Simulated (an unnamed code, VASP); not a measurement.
One calculation of ScCu, two programs

The input INCAR:

```
ALGO = Normal ; EDIFF = 1E-8
ENCUT = 520 ; ISIF = 2
ISMEAR = -1 ; LASPH = T
LCHARG = F ; LEFG = T
LREAL = F ; LWAVE = F
NBANDS = 18 ; NELM = 100
PREC = Accurate ; SIGMA = 0.05
```

Contents of KPOINTS:

```
k-points
0
Gamma
  11 11 11
```

Contents of POSCAR:

```
ScCu
1.0
    3.2234400000      0.0000000000      0.0000000000
    0.0000000000      3.2234400000      0.0000000000
    0.0000000000      0.0000000000      3.2560000000
Sc Cu
1 1
Direct
    0.5000000000      0.5000000000      0.5000000000
    0.0000000000      0.0000000000      0.0000000000
```

Input for the unnamed code:

```yaml
crystal:
  lattice:
    - [3.22344, 0.0, 0.0]
    - [0.0, 3.22344, 0.0]
    - [0.0, 0.0, 3.256]
  atoms:
    - { symbol: Sc, position: [0.5, 0.5, 0.5] }
    - { symbol: Cu, position: [0.0, 0.0, 0.0] }
kpoints:
  mp_grid: { grid: [11, 11, 11] }
scf:
  occupations: { method: fermi_dirac, width: 0.05 }
hamiltonian:
  xc: lda
  pseudopotentials: { kind: all_electron, datasets: crystal }
output:
  forces: true
  stress: true
  eigenvalues: true
  efg: { contact_densities: true }
```

Change from the starting cell: equal xx and yy strain of -1 %, crystal datasets.

Alike in both runs: task electric field gradients; functional LDA; k mesh 11 × 11 × 11; occupations fermi-dirac, width 0.05 eV; no spin polarisation.

|  | VASP | unnamed code |
| --- | --- | --- |
| version | VASP 6.6.1 | unnamed code |
| potentials or method | VASP PAW LDA potentials, release 64 (Sc_sv, Cu), cutoff 520 eV | all-electron PAW with datasets made for the crystal, scalar-relativistic |

VASP gave:

- pressure (GPa): -5.6
- traceless stress, the component that is largest in VASP (GPa): -0.25
- size of Vzz on the site where it differs most (V/Å²): 0.6

**Question.** What did the unnamed code give for the same quantities?

**Answer.** Pressure (GPa): -6.0; traceless stress, the component that is largest in VASP (GPa): -0.25; size of Vzz on the site where it differs most (V/Å²): 0.5.

LDA's correlation is that of Perdew and Zunger in VASP and of Perdew and Wang (1992) in the unnamed code. The unnamed code ran all-electron here, and VASP with PAW potentials.

Cost of the runs:

|  | unnamed code | VASP |
| --- | --- | --- |
| wall time | 14 s | not given |
| run on | 1 thread | 1 core |
| processor | Intel Xeon Platinum 8488C (Sapphire Rapids) | virtual AMD Turin |
| launch command | `dft run input.yaml --threads 1 --pin off --max-ram 3072MiB --backend cpu --events-out ev --progress --plain --runs-dir out` | `mpirun -np 1 vasp_std > vasp.out` |

Each time is that of a single run on a shared host, so it is rough. A time includes anything else that the run computed. The unnamed code was a development build. These times show the scale of the cost.
